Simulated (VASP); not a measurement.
Re: elastic constants with LDA

The system is Re.

```
Re
1.0
     2.76080    0.00000    0.00000
    -1.38040    2.39092    0.00000
     0.00000    0.00000    4.45820
Re
2
Direct
  0.66667 0.33333 0.75000
  0.33333 0.66667 0.25000
```

* Program: VASP 6.6.1
* Task: elastic constants
* Functional: LDA
* Potentials or basis: VASP PAW LDA potentials, release 64 (Re)
* Cutoff: 600 eV
* k mesh: 8 × 8 × 5
* Occupations: fermi-dirac, width 0.05 eV
* Spin: no spin polarisation
* Dipole correction: no
* Ions in elastic constants: relaxed
* Further INCAR settings: ALGO = Normal; EDIFF = 1e-08; IBRION = 6; POTIM = 0.015; NSW = 1; ISIF = 3

```json
{
 "Voigt bulk modulus": "374 GPa",
 "Highest phonon frequency at Γ": "123 cm⁻¹"
}
```

Phonon frequencies in cm⁻¹ (negative: imaginary):
```tsv
q point	frequencies
(0.000, 0.000, 0.000)	0 0 0 115 115 123
```

Elastic tensor in Voigt notation (GPa, in the Cartesian axes of the cell as first typed):
```
680 244 190   0   0   0
244 680 190   0   0   0
190 190 759   0   0   0
  0   0   0 179   0   0
  0   0   0   0 179   0
  0   0   0   0   0 218
```

Clamped-ion elastic tensor (GPa):
```
683 241 190   0   0   0
241 683 190   0   0   0
190 190 759   0   0   0
  0   0   0 179   0   0
  0   0   0   0 179   0
  0   0   0   0   0 221
```

It took 4.2 min on 1 thread of Intel(R) Xeon(R) Platinum 8259CL CPU @ 2.50GHz (Skylake/Cascade Lake), on a shared host, peak memory 0.22 GiB.

Pressure term: the cell is under a tension of 8.8 GPa (a pressure of −8.8 GPa), the mean of the first three numbers on the first "in kB" line of OUTCAR. By convention, VASP's IBRION = 6 tables give the curvature of the energy in logarithmic strain, while the moduli and stability follow from the slopes of stress against strain. In a stressed cell the two differ by the pressure in the nine constants of the upper-left block (C11, C12, …, C33). So 8.8 GPa was taken from those nine, and the others, such as C44, are unchanged. That makes C11 680 GPa in place of 688, and the Voigt bulk modulus 374 GPa in place of 383.

Caveat: the cell is under stress, which shifts elastic constants.
